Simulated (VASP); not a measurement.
# Li3Au (Pm-3m) in VASP: notebook, part 2 of 2

VASP 6.6.1. Earlier steps stand in the parts before.

## Step 5: Single point, LDA

This run uses another cell than the first one, of 10.14 Å³/atom.

INCAR

```
ALGO = Normal
EDIFF = 1E-6
ENCUT = 750
GGA = CA
GGA_COMPAT = F
ISIF = 2
ISMEAR = -1
LASPH = T
LCHARG = F
LREAL = F
LWAVE = F
NBANDS = 18
NELM = 120
PREC = Accurate
SIGMA = 0.05
```

KPOINTS

```
k-points
0
Gamma
  5 5 5
```

POSCAR

```
Li3Au
1.0
    3.4363101582      0.0000000000      0.0000000000
    0.0000000000      3.4363101582      0.0000000000
    0.0000000000      0.0000000000      3.4363101582
Au Li
1 3
Direct
    0.0000000000      0.0000000000      0.0000000000
    0.0000000000      0.5000000000      0.5000000000
    0.5000000000      0.0000000000      0.5000000000
    0.5000000000      0.5000000000      0.0000000000
```

Potentials or basis: VASP PAW LDA potentials, release 64 (Au, Li_sv).

Command:

```sh
$ cat potpaw_LDA.64/Au/POTCAR potpaw_LDA.64/Li_sv/POTCAR > POTCAR
$ mpirun -np 1 vasp_std > vasp.out
```

OUTCAR:

```text
EDIFF = 1E-6
   ENCUT = 750
   GGA = CA
   ISIF = 2
   ISMEAR = -1
   LASPH = T
   LREAL = F
   NELM = 120
   PREC = Accurate

 ion  position               nearest neighbor table
   1  0.000  0.000  0.000-   2 2.43   3 2.43   4 2.43   2 2.43   3 2.43   2 2.43   4 2.43   2 2.43
                             3 2.43   4 2.43   3 2.43   4 2.43
   2  0.000  0.500  0.500-   1 2.43   3 2.43   4 2.43   1 2.43   4 2.43   1 2.43   3 2.43   1 2.43
                             3 2.43   4 2.43   4 2.43   3 2.43
   3  0.500  0.000  0.500-   1 2.43   2 2.43   4 2.43   1 2.43   4 2.43   2 2.43   4 2.43   4 2.43
                             1 2.43   2 2.43   1 2.43   2 2.43
   4  0.500  0.500  0.000-   1 2.43   2 2.43   3 2.43   2 2.43   3 2.43   1 2.43   3 2.43   3 2.43
                             1 2.43   2 2.43   2 2.43   1 2.43

  LATTYP: Found a simple cubic cell.
 ALAT       =     3.4363101582

  Lattice vectors:

 A1 = (   3.4363101582,   0.0000000000,   0.0000000000)
 A2 = (   0.0000000000,   3.4363101582,   0.0000000000)
 A3 = (   0.0000000000,   0.0000000000,   3.4363101582)

Analysis of symmetry for initial positions (statically):
=====================================================================
 Subroutine PRICEL returns:
 Original cell was already a primitive cell.

 Routine SETGRP: Setting up the symmetry group for a
 simple cubic supercell.

 Subroutine GETGRP returns: Found 48 space group operations
 (whereof 48 operations were pure point group operations)
 out of a pool of 48 trial point group operations.

The static configuration has the point symmetry O_h .

Analysis of symmetry for dynamics (positions and initial velocities):
=====================================================================
 Subroutine PRICEL returns:
 Original cell was already a primitive cell.

 Routine SETGRP: Setting up the symmetry group for a
 simple cubic supercell.

[... 111 lines left out ...]
   IMIX   =      4    mixing-type and parameters
     AMIX     =   0.40;   BMIX     =  1.00
     AMIX_MAG =   1.60;   BMIX_MAG =  1.00
  volume/ion in A,a.u.               =      10.14        68.46
  Fermi-wavevector in a.u.,A,eV,Ry     =   1.293180  2.443757 22.753237  1.672316
  Thomas-Fermi vector in A             =   2.424842
   LORBIT       =      0    0 simple, 1 ext, 2 COOP (PROOUT), +10 PAW based schemes
   GGA     = CA    functional components
   LHFCALC =     F    Hartree Fock is set to
   AEXX    =    0.0000 exact exchange contribution
   IVDW    =     0    specifies the selected vdW correction
   LEPSILON=     F    determine dielectric tensor
   LRPA    =     F    only Hartree local field effects (RPA)
 non-spin polarized calculation
  energy-cutoff  :      750.00
  volume of cell :       40.58
 maximum number of plane-waves:      1908
 NGX is ok and might be reduce to    32

 number of electron      20.0000009 magnetization

 Free energy of the ion-electron system (eV)
  ---------------------------------------------------
  ext. energy  EPLUGINS =         0.00000000
  ---------------------------------------------------
  free energy    TOTEN  =       -10.81161882 eV

  energy without entropy =      -10.77812212  energy(sigma->0) =      -10.79487047

 E-fermi :   6.7579     XC(G=0): -11.2072

 val. band max:        6.7435575969   @ k =   0.4000   0.4000   0.4000
 cond. band min:       6.7581548978   @ k =   0.4000   0.4000   0.2000
 fundamental gap:      0.0145973009
 Fermi energy:         6.7579199076

 k-point     1 :       0.0000    0.0000    0.0000
  band No.  band energies     occupation
      1     -37.7116      2.00000
      2     -37.4689      2.00000
      3     -37.4689      2.00000
      4      -0.3226      2.00000
      5       1.0611      2.00000
      6       1.0611      2.00000
[... 187 lines left out ...]
      5       1.4209      2.00000
      6       1.4209      2.00000
[... 10 lines left out ...]
     17      23.5844      0.00000
     18      24.4317      0.00000

------------------------ aborting loop because EDIFF is reached ----------------------------------------

  FORCE on cell =-STRESS in cart. coord.  units (eV):
  Direction    XX          YY          ZZ          XY          YZ          ZX
  --------------------------------------------------------------------------------------
  -------------------------------------------------------------------------------------
  Total        7.5676861      7.5676861      7.5676861      0.0000000      0.0000000     -0.0000000
  in kB      298.8110288    298.8110288    298.8110288      0.0000000      0.0000000     -0.0000000
  external PRESSURE =     298.8110288 kB  Pullay stress =       0.0000000 kB

 VOLUME and BASIS-vectors are now :
 -----------------------------------------------------------------------------
  energy-cutoff  :      750.00
  volume of cell :       40.58
      direct lattice vectors                 reciprocal lattice vectors
     3.436310158  0.000000000  0.000000000     0.291009820  0.000000000  0.000000000
     0.000000000  3.436310158  0.000000000     0.000000000  0.291009820  0.000000000
     0.000000000  0.000000000  3.436310158     0.000000000  0.000000000  0.291009820

 POSITION                                       TOTAL-FORCE (eV/Angst)
 -----------------------------------------------------------------------------------
      0.00000      0.00000      0.00000         0.000000      0.000000      0.000000
      0.00000      1.71816      1.71816         0.000000      0.000000      0.000000
      1.71816      0.00000      1.71816         0.000000      0.000000      0.000000
      1.71816      1.71816      0.00000         0.000000      0.000000      0.000000
 -----------------------------------------------------------------------------------
    total drift:                                0.000000     -0.000000     -0.000000

  FREE ENERGIE OF THE ION-ELECTRON SYSTEM (eV)
  ---------------------------------------------------
  free  energy   TOTEN  =       -10.8116188161 eV

  energy  without entropy=      -10.7781221200  energy(sigma->0) =      -10.79487047
```

OSZICAR:

```text
N       E                     dE             d eps       ncg     rms          rms(c)
DAV:   1     0.137060328380E+03    0.13706E+03   -0.11588E+04   360   0.158E+03
DAV:   2     0.113665472550E+01   -0.13592E+03   -0.12742E+03   392   0.329E+02
DAV:   3    -0.121600785953E+02   -0.13297E+02   -0.13074E+02   648   0.677E+01
DAV:   4    -0.124097707326E+02   -0.24969E+00   -0.24925E+00   468   0.133E+01
DAV:   5    -0.124141154115E+02   -0.43447E-02   -0.43433E-02   518   0.137E+00    0.874E+00
DAV:   6    -0.108891229461E+02    0.15250E+01   -0.49516E+00   400   0.182E+01    0.220E+00
DAV:   7    -0.108346203968E+02    0.54503E-01   -0.23958E-01   402   0.368E+00    0.848E-01
DAV:   8    -0.108135723011E+02    0.21048E-01   -0.14724E-02   540   0.669E-01    0.340E-01
DAV:   9    -0.108118002246E+02    0.17721E-02   -0.27530E-03   500   0.350E-01    0.171E-01
DAV:  10    -0.108116195748E+02    0.18065E-03   -0.23930E-04   482   0.111E-01    0.149E-02
DAV:  11    -0.108116188161E+02    0.75873E-06   -0.80422E-06   460   0.220E-02
   1 F= -.10811619E+02 E0= -.10794870E+02  d E =-.334967E-01
```

Run time: 7.4 s. Hardware: 1 thread of Intel Xeon 8481C, shared host; peak memory 0.16 GiB.

What came out:

```
Free energy            : -10.8116 eV
Pressure               : 29.9 GPa
Band gap on the k mesh : zero (bands 10 and 11 overlap by 1.94 eV)
```

Levels at points of the mesh, in eV from the Fermi level:
| k point | band 7 | band 8 | band 9 | band 10 | band 11 | band 12 | band 13 | band 14 |
| --- | --- | --- | --- | --- | --- | --- | --- | --- |
| (0.00, 0.00, 0.00) | -4.48 | -4.48 | -4.48 | 1.92 | 1.92 | 1.92 | 6.39 | 11.47 |

Caveat: the k points lie up to 0.37 Å⁻¹ apart, too coarse for converged energies and pressures of a metal; spin-orbit coupling is left out, which moves the levels of the heavy elements.

## Step 6: The runs side by side

| task | cell | gap on the mesh (eV) | pressure (GPa) |
| --- | --- | --- | --- |
| relaxation of cell and atoms | relaxed from a = 3.970 Å, 4 atoms | none | -0.1 |
| single point | a = 3.866 Å, 4 atoms | none | -0.1 |
| relaxation of cell and atoms | relaxed to 20 GPa from a = 3.970 Å, 4 atoms | none | 19.9 |
| single point | a = 3.436 Å, 4 atoms | none | 29.9 |

Alike in all rows: level LDA; potentials or basis VASP PAW LDA potentials, release 64 (Au, Li_sv); no spin polarisation; k mesh 5 × 5 × 5; cutoff (eV) 750; smearing fermi-dirac 0.05 eV.

Caveats: some runs use coarse meshes; spin-orbit coupling is left out, which moves the levels of the heavy elements; the cell is relaxed towards a set pressure, so the run minimises the enthalpy, not the energy (at least some runs); the volume moved by over 15 % at a fixed basis, so the end points are rough (at least some runs).

Absolute energies hang on the potentials; compare differences alone.

The gap in the log of VASP goes by the Fermi energy; the results here count the filled bands.